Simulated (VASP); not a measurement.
# NaCl (Fm-3m) in VASP: single point with r2SCAN

Aim: the single point of NaCl with r2SCAN.

All numbers are computed with VASP 6.6.1; they aren't measurements. Logs are shortened: lines on timing, memory, paths and dates and some standing lists are left out, and cuts for length are marked.

### 1 The cell of the first run

It takes space group Fm-3m (No. 225, cubic). The conventional cell has a = 5.707 Å, b = 5.707 Å, c = 5.707 Å, α = 90.00°, β = 90.00°, γ = 90.00°. Na (site symmetry m-3m) has 6 Cl at 2.85 Å within 3.8 Å. Cl (site symmetry m-3m) has 6 Na at 2.85 Å within 3.8 Å.

### 2 Single point, r2SCAN

The input, POSCAR:

```
NaCl
1.0
    0.0000000000      2.8537312100      2.8537312100
    2.8537312100      0.0000000000      2.8537312100
    2.8537312100      2.8537312100      0.0000000000
Na Cl
1 1
Direct
    0.0000000000      0.0000000000      0.0000000000
    0.5000000000      0.5000000000      0.5000000000
```

The input, INCAR.step1:

```
SYSTEM = NaCl
PREC = Accurate
ENCUT = 550
ISMEAR = -1
SIGMA = 0.1
LREAL = .FALSE.
LASPH = .TRUE.
NELM = 120
NBANDS = 14
GGA = PE
ALGO = Normal
EDIFF = 1E-5
LWAVE = .TRUE.
LCHARG = .FALSE.
GGA_COMPAT = .FALSE.
```

The input, INCAR.step2:

```
SYSTEM = NaCl
PREC = Accurate
ENCUT = 550
EDIFF = 1E-6
ISMEAR = -1
SIGMA = 0.1
LREAL = .FALSE.
LASPH = .TRUE.
NELM = 120
ALGO = Normal
ISIF = 2
LWAVE = .FALSE.
LCHARG = .FALSE.
METAGGA = R2SCAN
LMIXTAU = .TRUE.
NBANDS = 14
ISTART = 1
GGA_COMPAT = .FALSE.
```

The input, KPOINTS:

```
Automatic mesh
0
G
  8 8 8
  0 0 0
```

Potentials or basis: VASP PAW PBE potentials, release 64 (Na_pv, Cl).

Run with:

```bash
> cat potpaw_PBE.64/Na_pv/POTCAR potpaw_PBE.64/Cl/POTCAR > POTCAR
> cp INCAR.step1 INCAR
> mpirun -np 1 vasp_std > vasp.out
> cp INCAR.step2 INCAR
> mpirun -np 1 vasp_std > vasp.out
```

OUTCAR:

```text
SYSTEM = NaCl
   PREC = Accurate
   ENCUT = 550
   EDIFF = 1E-6
   ISMEAR = -1
   LREAL = .FALSE.
   LASPH = .TRUE.
   NELM = 120
   ISIF = 2
   METAGGA = R2SCAN
   ISTART = 1

 ion  position               nearest neighbor table
   1  0.000  0.000  0.000-
   2  0.500  0.500  0.500-

  LATTYP: Found a face centered cubic cell.
 ALAT       =     5.7074624200

  Lattice vectors:

 A1 = (   0.0000000000,   2.8537312100,   2.8537312100)
 A2 = (   2.8537312100,   0.0000000000,   2.8537312100)
 A3 = (   2.8537312100,   2.8537312100,   0.0000000000)

Analysis of symmetry for initial positions (statically):
=====================================================================
 Subroutine PRICEL returns:
 Original cell was already a primitive cell.

 Routine SETGRP: Setting up the symmetry group for a
 face centered cubic supercell.

 Subroutine GETGRP returns: Found 48 space group operations
 (whereof 48 operations were pure point group operations)
 out of a pool of 48 trial point group operations.

The static configuration has the point symmetry O_h .

Analysis of symmetry for dynamics (positions and initial velocities):
=====================================================================
 Subroutine PRICEL returns:
 Original cell was already a primitive cell.

 Routine SETGRP: Setting up the symmetry group for a
 face centered cubic supercell.

 Subroutine GETGRP returns: Found 48 space group operations
 (whereof 48 operations were pure point group operations)
 out of a pool of 48 trial point group operations.

The dynamic configuration has the point symmetry O_h .

 Subroutine INISYM returns: Found 48 space group operations
 (whereof 48 operations are pure point group operations),
 and found     1 'primitive' translations

----------------------------------------------------------------------------------------

                                     Primitive cell

  volume of cell :      46.4803

  direct lattice vectors                    reciprocal lattice vectors
     0.000000000  2.853731210  2.853731210    -0.175209213  0.175209213  0.175209213
     2.853731210  0.000000000  2.853731210     0.175209213 -0.175209213  0.175209213
     2.853731210  2.853731210  0.000000000     0.175209213  0.175209213 -0.175209213

  length of vectors
     4.035785381  4.035785381  4.035785381     0.303471259  0.303471259  0.303471259

  position of ions in fractional coordinates (direct lattice)
     0.000000000  0.000000000  0.000000000
     0.500000000  0.500000000  0.500000000

[... 85 lines left out ...]
   TEBEG  =    0.0;   TEEND  =   0.0 temperature during run
   PSTRESS=    0.0 pullay stress
   NELECT =      14.0000    total number of electrons
   NUPDOWN=      -1.0000    fix difference up-down
   EMIN   =  10.00;   EMAX   =-10.00  energy-range for DOS
   EFERMI =   0.00;   METHOD = LEGACY
   ISMEAR =    -1;   SIGMA  =   0.10  broadening in eV -4-tet -1-fermi 0-gaus
   EFERMI_NEDOS =   21; number of points for ismear=-14 and -15
   IALGO  =     38    algorithm
   IMIX   =      4    mixing-type and parameters
     AMIX     =   0.40;   BMIX     =  1.00
     AMIX_MAG =   1.60;   BMIX_MAG =  1.00
  volume/ion in A,a.u.               =      23.24       156.83
  Fermi-wavevector in a.u.,A,eV,Ry     =   1.097390  2.073767 16.385026  1.204265
  Thomas-Fermi vector in A             =   2.233749
   LORBIT       =      0    0 simple, 1 ext, 2 COOP (PROOUT), +10 PAW based schemes
   METAGGA = R2SCAN    functional components
   LHFCALC =     F    Hartree Fock is set to
   AEXX    =    0.0000 exact exchange contribution
   IVDW    =     0    specifies the selected vdW correction
   LEPSILON=     F    determine dielectric tensor
   LRPA    =     F    only Hartree local field effects (RPA)
 non-spin polarized calculation
  energy-cutoff  :      550.00
  volume of cell :       46.48
 maximum number of plane-waves:      1380
   NGX = 15   NGY = 15   NGZ = 15

 number of electron      13.9999996 magnetization

 Free energy of the ion-electron system (eV)
  ---------------------------------------------------
  ext. energy  EPLUGINS =         0.00000000
  ---------------------------------------------------
  free energy    TOTEN  =       -13.77739644 eV

  energy without entropy =      -13.77739644  energy(sigma->0) =      -13.77739644

 E-fermi :   0.9219     XC(G=0):  -8.4785

 val. band max:       -1.3637353436   @ k =   0.0000   0.0000   0.0000
 cond. band min:       4.4135782370   @ k =   0.0000   0.0000   0.0000
 fundamental gap:      5.7773135806
 Fermi energy:         0.9219072714

 k-point     1 :       0.0000    0.0000    0.0000
  band No.  band energies     occupation
      1     -22.9519      2.00000
      2     -22.9519      2.00000
      3     -22.9519      2.00000
      4     -14.5069      2.00000
      5      -1.3637      2.00000
      6      -1.3637      2.00000
      7      -1.3637      2.00000
      8       4.4136      0.00000
      9      10.3599      0.00000
     10      10.3599      0.00000
     11      10.3599      0.00000
     12      12.5652      0.00000
     13      12.5652      0.00000
     14      14.0757      0.00000
[... 377 lines left out ...]
      1     -22.9710      2.00000
      2     -22.9584      2.00000
      3     -22.9553      2.00000
      4     -14.1701      2.00000
      5      -2.9231      2.00000
      6      -2.0912      2.00000
      7      -1.7601      2.00000
      8       7.5571      0.00000
      9       8.9652      0.00000
     10       9.4905      0.00000
     11      11.0940      0.00000
     12      13.6355      0.00000
     13      14.9889      0.00000
     14      15.9438      0.00000

 [... further k-points ...]

------------------------ aborting loop because EDIFF is reached ----------------------------------------

  FORCE on cell =-STRESS in cart. coord.  units (eV):
  Direction    XX          YY          ZZ          XY          YZ          ZX
  --------------------------------------------------------------------------------------
  -------------------------------------------------------------------------------------
  Total       -0.4266767     -0.4266767     -0.4266767      0.0000000      0.0000000      0.0000000
  in kB      -14.7075504    -14.7075504    -14.7075504      0.0000000      0.0000000      0.0000000
  external PRESSURE =     -14.7075504 kB  Pullay stress =       0.0000000 kB

 VOLUME and BASIS-vectors are now :
 -----------------------------------------------------------------------------
  energy-cutoff  :      550.00
  volume of cell :       46.48
      direct lattice vectors                 reciprocal lattice vectors
     0.000000000  2.853731210  2.853731210    -0.175209213  0.175209213  0.175209213
     2.853731210  0.000000000  2.853731210     0.175209213 -0.175209213  0.175209213
     2.853731210  2.853731210  0.000000000     0.175209213  0.175209213 -0.175209213

 POSITION                                       TOTAL-FORCE (eV/Angst)
 -----------------------------------------------------------------------------------
      0.00000      0.00000      0.00000         0.000000      0.000000     -0.000000
      2.85373      2.85373      2.85373        -0.000000     -0.000000      0.000000
 -----------------------------------------------------------------------------------
    total drift:                                0.000000     -0.000000     -0.000000

  FREE ENERGIE OF THE ION-ELECTRON SYSTEM (eV)
  ---------------------------------------------------
  free  energy   TOTEN  =       -13.7773964366 eV

  energy  without entropy=      -13.7773964365  energy(sigma->0) =      -13.77739644
```

OUTCAR.step1:

```text
SYSTEM = NaCl
   PREC = Accurate
   ENCUT = 550
   ISMEAR = -1
   LREAL = .FALSE.
   LASPH = .TRUE.
[... 628 lines left out ...]
      0.00000      0.00000      0.00000        -0.000000     -0.000000     -0.000000
      2.85373      2.85373      2.85373         0.000000      0.000000      0.000000
 -----------------------------------------------------------------------------------
    total drift:                                0.000000     -0.000000     -0.000000

  FREE ENERGIE OF THE ION-ELECTRON SYSTEM (eV)
  ---------------------------------------------------
  free  energy   TOTEN  =        -6.7779388058 eV

  energy  without entropy=       -6.7779388057  energy(sigma->0) =       -6.77793881
```

OSZICAR.step1:

```text
N       E                     dE             d eps       ncg     rms          rms(c)
DAV:   1     0.102993382754E+03    0.10299E+03   -0.71795E+03   812   0.103E+03
DAV:   2     0.215528854223E+01   -0.10084E+03   -0.92153E+02   926   0.275E+02
DAV:   3    -0.683793238720E+01   -0.89932E+01   -0.89417E+01  1028   0.754E+01
DAV:   4    -0.698017946505E+01   -0.14225E+00   -0.14219E+00   962   0.102E+01
DAV:   5    -0.698334306423E+01   -0.31636E-02   -0.31633E-02  1046   0.159E+00    0.214E+00
DAV:   6    -0.678367319398E+01    0.19967E+00   -0.33780E-01   992   0.328E+00    0.159E+00
DAV:   7    -0.677196752664E+01    0.11706E-01   -0.82614E-02  1122   0.162E+00    0.109E+00
DAV:   8    -0.677793117568E+01   -0.59636E-02   -0.10540E-02   896   0.865E-01    0.300E-01
DAV:   9    -0.677781711300E+01    0.11406E-03   -0.22049E-04  1052   0.113E-01    0.172E-01
DAV:  10    -0.677795250701E+01   -0.13539E-03   -0.38506E-04   932   0.142E-01    0.770E-02
DAV:  11    -0.677793904516E+01    0.13462E-04   -0.22560E-05  1024   0.408E-02    0.197E-02
DAV:  12    -0.677793880581E+01    0.23936E-06   -0.31027E-06   632   0.151E-02
   1 F= -.67779388E+01 E0= -.67779388E+01  d E =-.684991E-10
```

Run time: 96 s. Hardware: 1 thread of Intel Xeon 8481C, shared host; peak memory 0.18 GiB.

What came out:

* Free energy: -13.7774 eV
* Pressure: -1.5 GPa
* Band gap on the k mesh: 5.78 eV

Caveat: the PAW data sets were made with another functional, which shifts forces and pressure a little.
